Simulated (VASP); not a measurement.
Here is a VASP 6.6.1 calculation.

The input INCAR:

```
SYSTEM = Cr
PREC     = Accurate       ! precision mode
ENCUT    = 520            ! plane-wave cutoff, eV
EDIFF    = 1E-6           ! SCF threshold, eV
ISMEAR   = -1             ! smearing method
SIGMA    = 0.1            ! smearing width, eV
LREAL    = .FALSE.        ! projectors in reciprocal space
LASPH    = .TRUE.         ! aspherical terms in the spheres
NELM     = 100            ! most SCF steps
ALGO     = Normal         ! electronic algorithm
ISIF     = 2              ! what is computed and relaxed
LWAVE    = .FALSE.        ! write WAVECAR
LCHARG   = .TRUE.         ! write CHGCAR
GGA      = B5             ! functional
ALDAX    = 1.0          
AGGAX    = 1.0          
AGGAC    = 1.0          
ALDAC    = 0.0          
LELF     = .TRUE.         ! ELF
LVHAR    = .TRUE.       
NBANDS   = 19             ! bands
```

KPOINTS

```
Automatic mesh
0
G
  12 12 12
  0 0 0
```

Contents of POSCAR:

```
Cr
1.0
    0.0000000000      2.6226033061      2.6226033061
    2.6226033061      0.0000000000      2.6226033061
    2.6226033061      2.6226033061      0.0000000000
Cr
2
Direct
    0.1250000000      0.1250000000      0.1250000000
    0.8750000000      0.8750000000      0.8750000000
```

Potentials or basis: VASP PAW PBE potentials, release 64 (Cr_pv).

Run with:

```console
$ cat potpaw_PBE.64/Cr_pv/POTCAR > POTCAR
$ mpirun -np 1 vasp_std > vasp.out
```

(1) What does it give for the pressure?

(2) What does it give for the band gap on the k mesh?

Results:

(1) -3.2 GPa.

(2) zero (band 12 reaches 6.11 eV, above the bottom of band 13 at 5.74 eV).

Caveat: the PAW data sets were made with another functional, which shifts forces and pressure a little; the run has no spin polarisation.

Timing: the BLYP single point behind this (2 atoms in its input) took 23 s on one MPI rank of Intel Xeon 6975P-C (Granite Rapids). The host was shared, so the time is rough.
